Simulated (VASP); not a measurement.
Wanted: the native input for a VASP 6.6.1 run.

```
Task                   : single point
Functional             : PBEsol
Dispersion             : D4
Potentials or basis    : VASP PAW PBE potentials, release 64 (S, W_sv, Se)
Cutoff                 : 400 eV
k mesh                 : 12 × 12 × 1
Occupations            : gaussian, width 0.04 eV
Spin                   : no spin polarisation
Dipole correction      : yes
Further INCAR settings : ALGO = Normal; EDIFF = 1e-06; NBANDS = 20; NELMDL = -8
```

The structure of WSeS (g.b) lies in POSCAR:

```
WSeS
1.0
    3.1599507219      0.0000000000      0.0000000000
   -1.5799753610      2.7365975998      0.0000000000
    0.0000000000      0.0000000000     24.5400000000
S W Se
1 1 1
Direct
    0.0000000000      0.0000000000      0.5568748083
    0.3333333333      0.6666666667      0.6198637010
    0.0000000000      0.0000000000      0.6900564248
```

These files were run (other wordings do the same):

INCAR

```
SYSTEM = WSeS
ALGO = Normal
DIPOL = 0.5 0.5 0.622
EDIFF = 1E-6
ENCUT = 400
GGA = PS
GGA_COMPAT = .False.
IDIPOL = 3
ISIF = 2
ISMEAR = 0
IVDW = 13
LASPH = .True.
LCHARG = .True.
LDIPOL = .True.
LELF = .True.
LREAL = .False.
LVACPOTAV = .True.
LVHAR = .True.
LWAVE = .False.
NBANDS = 20
NELM = 120
NELMDL = -8
PREC = Accurate
SIGMA = 0.04
```

KPOINTS

```
k-points
0
Gamma
  12 12 1
  0 0 0
```

Potentials or basis: VASP PAW PBE potentials, release 64 (S, W_sv, Se).

Run with:

```sh
$ cat potpaw_PBE.64/S/POTCAR potpaw_PBE.64/W_sv/POTCAR potpaw_PBE.64/Se/POTCAR > POTCAR
$ mpirun -np 1 vasp_std > vasp.out
```

Results of the run:

The largest force is 0.078 eV/Å. The band gap on the k mesh is 1.76 eV, indirect (least direct gap 2.04 eV) and the dispersion energy per atom is -0.188 eV.

Caveat: the PAW data sets were made with another functional, which shifts forces and pressure a little; spin-orbit coupling is left out, which moves the levels of the heavy elements.

It took 3.9 min on 1 thread of AMD EPYC 7R43 64-Core Processor (Zen 3) (shared host), peak memory 0.28 GiB.
